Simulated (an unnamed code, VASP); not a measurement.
Given: the input of a run of VASP 6.6.1 on MnO.

POSCAR

```
MnO
1.0
    2.9694859100      0.0000000000      0.0000000000
   -1.4847429600      2.5716502300      0.0000000000
    0.0000000000      0.0000000000      2.8980711300
Mn O
1 1
Direct
    0.0000000000      0.0000000000      0.0000000000
    0.6666666667      0.3333333333      0.5000000000
```

INCAR.step1

```
PREC = Accurate
ENCUT = 520
EDIFF = 1E-5
ISMEAR = -1
SIGMA = 0.05
LREAL = False
LASPH = True
NELM = 150
ALGO = Normal
ISIF = 2
LWAVE = True
ISPIN = 2
MAGMOM = 4 0
LORBIT = 11
LMAXMIX = 4
GGA = PE
NBANDS = 20
```

The input INCAR.step2:

```
PREC = Accurate
ENCUT = 520
EDIFF = 1E-6
ISMEAR = -1
SIGMA = 0.05
LREAL = False
LASPH = True
NELM = 150
ALGO = Normal
ISIF = 2
LWAVE = False
LCHARG = True
ISPIN = 2
MAGMOM = 4 0
LORBIT = 11
LMAXMIX = 4
METAGGA = R2SCAN
LHFCALC = True
AEXX = 0.5
LMIXTAU = True
PRECFOCK = Normal
LELF = True
LVHAR = True
ISTART = 1
NBANDS = 20
```

Contents of KPOINTS:

```
regular mesh
0
Gamma
  5 5 5
```

Potentials or basis: VASP PAW PBE potentials, release 64 (Mn_pv, O).

Command:

```console
$ cat potpaw_PBE.64/Mn_pv/POTCAR potpaw_PBE.64/O/POTCAR > POTCAR
$ cp INCAR.step1 INCAR
$ mpirun -np 1 vasp_std > vasp.out
$ cp INCAR.step2 INCAR
$ mpirun -np 1 vasp_std > vasp.out
```

Q: Set up the same calculation for the unnamed code. Potentials there: unnamed-code PAW.

A: As run (the cutoff follows the program's own potentials):

File input:

```
crystal:
  lattice:
    - [2.96948591, 0.0, 0.0]
    - [-1.48474296, 2.57165023, 0.0]
    - [0.0, 0.0, 2.89807113]
  atoms:
    - { symbol: Mn, position: [0.0, 0.0, 0.0], spin: 4.0 }
    - { symbol: O, position: [0.6666666667, 0.3333333333, 0.5] }
hamiltonian:
  xc: r2scan50
  pseudopotentials: { kind: paw }
magnetization:
  spin_polarized: true
kpoints:
  mp_grid: { grid: [5, 5, 5] }
scf:
  occupations: { method: fermi_dirac, width: 0.05 }
output:
  forces: true
  stress: true
  eigenvalues: true
```

Both were run:

|  | VASP | unnamed code | unnamed code less VASP |
| --- | --- | --- | --- |
| gap on the k mesh at the Fermi level (eV) | 4.97 | 4.96 | -0.011 |
| least direct gap on the mesh (eV) | 5.76 | 5.74 | -0.023 |
| pressure (GPa) | -3.8 | -4.4 | -0.65 |
| traceless stress, the component that is largest in VASP (GPa) | -17.50 | -17.67 | -0.169 |
| net moment per atom (μB) | 2.50 | 2.50 | 0.000 |
| size of the moment on the site where the two differ most (μB) | 4.63 | 4.39 | -0.244 |

VASP's potentials were made for PBE, not for r2SCAN50. Site moments also hang on the region over which each program counts them. The functional is the same, so the differences come from potentials, cutoffs and numerics. VASP's potentials hold 19 valence electrons a cell and the unnamed code's 21, so a difference there can come from the potentials and not from the codes.

The k mesh is coarse, so the values compare programs but aren't converged. Noted on the unnamed code's run: the magnetic or orbital state may not be the lowest; odd divisions of the mesh miss points on the zone boundary, where band edges often lie, so the gap on the mesh can be too wide.

Run times:

- unnamed code: 26 s of wall time on 1 NVIDIA H100 GPU, with 2 threads of an AMD EPYC 7R13 (Zen 3).

Each run was timed once on a host shared with other jobs, which can slow it. A run may also have computed things that aren't shown. The unnamed code was a development build.
